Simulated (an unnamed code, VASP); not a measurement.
Al3Cu in VASP and in the unnamed code

INCAR

```
ALGO = Fast
EDIFF = 1E-6
ENCUT = 520
GGA = PS
ISIF = 2
ISMEAR = 0
LASPH = T
LCHARG = F
LREAL = F
LWAVE = F
NBANDS = 18
NELM = 60
PREC = Accurate
SIGMA = 0.15
```

File KPOINTS:

```
k-points
0
Gamma
  12 12 12
```

Contents of POSCAR:

```
Al3Cu
1.0
    3.8923537780      0.0000000000      0.0000000000
    0.0000000000      3.8923537780      0.0000000000
    0.0000000000      0.0000000000      3.8923537780
Al Cu
3 1
Direct
    0.0000000000      0.5000000000      0.5000000000
    0.5000000000      0.0000000000      0.5000000000
    0.5000000000      0.5000000000      0.0000000000
    0.0000000000      0.0000000000      0.0214009324
```

Input for the unnamed code:

```yaml
crystal:
  lattice:
    - [3.892353778, 0.0, 0.0]
    - [0.0, 3.892353778, 0.0]
    - [0.0, 0.0, 3.892353778]
  atoms:
    - { symbol: Al, position: [0.0, 0.5, 0.5] }
    - { symbol: Al, position: [0.5, 0.0, 0.5] }
    - { symbol: Al, position: [0.5, 0.5, 0.0] }
    - { symbol: Cu, position: [0.0, 0.0, 0.0214009324] }
basis:
  ecutwfc: 420
kpoints:
  mp_grid: { grid: [12, 12, 12] }
hamiltonian:
  xc: pbesol
scf:
  occupations: { method: gaussian, width: 0.15 }
output:
  forces: true
  stress: true
  eigenvalues: true
```

Alike in both runs: task single point; functional PBEsol; k mesh 12 × 12 × 12; occupations gaussian, width 0.15 eV; no spin polarisation.

```csv
,VASP,unnamed code
version,VASP 6.6.1,unnamed code
potentials or method,"VASP PAW PBE potentials, release 64 (Al, Cu)","scalar-relativistic, plane waves, PAW"
plane-wave cutoff (eV),520,420
valence electrons in the cell,20,28
```

|  | VASP | unnamed code | unnamed code less VASP |
| --- | --- | --- | --- |
| gap on the k mesh at the Fermi level (eV) | none | none | - |
| pressure (GPa) | 0.2 | 0.1 | -0.12 |
| traceless stress, the component that is largest in VASP (GPa) | 0.05 | 0.06 | +0.005 |
| rms of the force components (eV/Å) | 0.060 | 0.059 | -0.0012 |

VASP's potentials were made for PBE, not for PBEsol. Atom by atom the forces differ by 0.001 eV/Å (rms over components). A gap of «none» marks a metal or a gap that the smearing closes. VASP's potentials hold 20 valence electrons a cell and the unnamed code's 28, so a difference there can come from the potentials and not from the codes.

Cost of the runs:

|  | VASP | unnamed code |
| --- | --- | --- |
| wall time | not given | 6.1 s |
| run on | 1 core | 1 thread |
| processor | Intel Xeon Platinum 8488C (Sapphire Rapids) | AMD EPYC 9R45 (Zen 5) |
| launch command | `mpirun -np 1 vasp_std > vasp.out` | `dft run input.yaml --threads 1 --pin off --max-ram 2560MiB --backend cpu --events-out ev --progress --plain --runs-dir out` |

Each run was timed once on a host shared with other jobs, which can slow it. A time includes anything else that the run computed. The unnamed code was a development build. These times show the scale of the cost.
